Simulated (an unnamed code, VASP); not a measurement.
Cu: VASP beside the unnamed code

File INCAR:

```
SYSTEM = Cu
  PREC = Accurate
  ENCUT = 520
  EDIFF = 1E-7
  ISMEAR = 0
  SIGMA = 0.15
  LREAL = .FALSE.
  LASPH = .TRUE.
  NELM = 100
  ALGO = Fast
  ISIF = 2
  LWAVE = .FALSE.
  LCHARG = .FALSE.
  GGA = PE
  NBANDS = 18
```

The input KPOINTS:

```
Automatic mesh
0
G
  18 18 18
  0 0 0
```

File POSCAR:

```
Cu
1.0
    1.1890956427     -3.8696505880      0.0000000000
    1.1890956427      3.8696505880      0.0000000000
    0.0000000000      0.0000000000      2.5142119659
Cu
2
Direct
    0.1340351705      0.8659648295      0.2500000000
    0.8659648295      0.1340351705      0.7500000000
```

Input for the unnamed code:

```yaml
crystal:
  lattice:
    - [1.1890956427, -3.869650588, 0.0]
    - [1.1890956427, 3.869650588, 0.0]
    - [0.0, 0.0, 2.5142119659]
  atoms:
    - { symbol: Cu, position: [0.1340351705, 0.8659648295, 0.25] }
    - { symbol: Cu, position: [0.8659648295, 0.1340351705, 0.75] }
basis:
  ecutwfc: 520.0
kpoints:
  mp_grid: { grid: [18, 18, 18] }
hamiltonian:
  xc: pbe
  pseudopotentials: { kind: paw, paw: { folder: soft_1 } }
scf:
  occupations: { method: gaussian, width: 0.15 }
output:
  forces: true
  stress: true
  eigenvalues: true
```

Change from the starting cell: mode 4 frozen in at +0.000 Å, equal normal strain along x and y -0.0400.

Alike in both runs: task single point; functional PBE; k mesh 18 × 18 × 18; occupations gaussian, width 0.15 eV; no spin polarisation.

|  | VASP | unnamed code |
| --- | --- | --- |
| version | VASP 6.6.1 | unnamed code |
| potentials or method | VASP PAW PBE potentials, release 64 (Cu) | scalar-relativistic, plane waves, PAW |
| plane-wave cutoff (eV) | 520 | 520 |
| valence electrons in the cell | 22 | 38 |

```tsv
	VASP	unnamed code	unnamed code less VASP
gap on the k mesh at the Fermi level (eV)	none	none	-
pressure (GPa)	13.6	13.0	-0.62
traceless stress, the component that is largest in VASP (GPa)	-4.89	-4.96	-0.072
rms of the force components (eV/Å)	0.076	0.073	-0.0033
```

Atom by atom the forces differ by 0.003 eV/Å (rms over components). A gap of «none» marks a metal or a gap that the smearing closes. VASP's potentials hold 22 valence electrons a cell and the unnamed code's 38, so a difference there can come from the potentials and not from the codes.

Run times:

|  | VASP | unnamed code |
| --- | --- | --- |
| wall time | not given | 31 s |
| run on | 1 core | 2 threads |
| processor | Intel Xeon 6975P-C (Granite Rapids) | Arm Neoverse N1 |
| launch command | `mpirun -np 1 vasp_std > vasp.out` | `dft run input.yaml --threads 2 --pin off --max-ram 4096MiB --backend cpu --events-out ev --progress --plain --runs-dir out` |

Each run was timed once on a shared host, so it is rough. A time includes anything else that the run computed. The unnamed code was a development build.
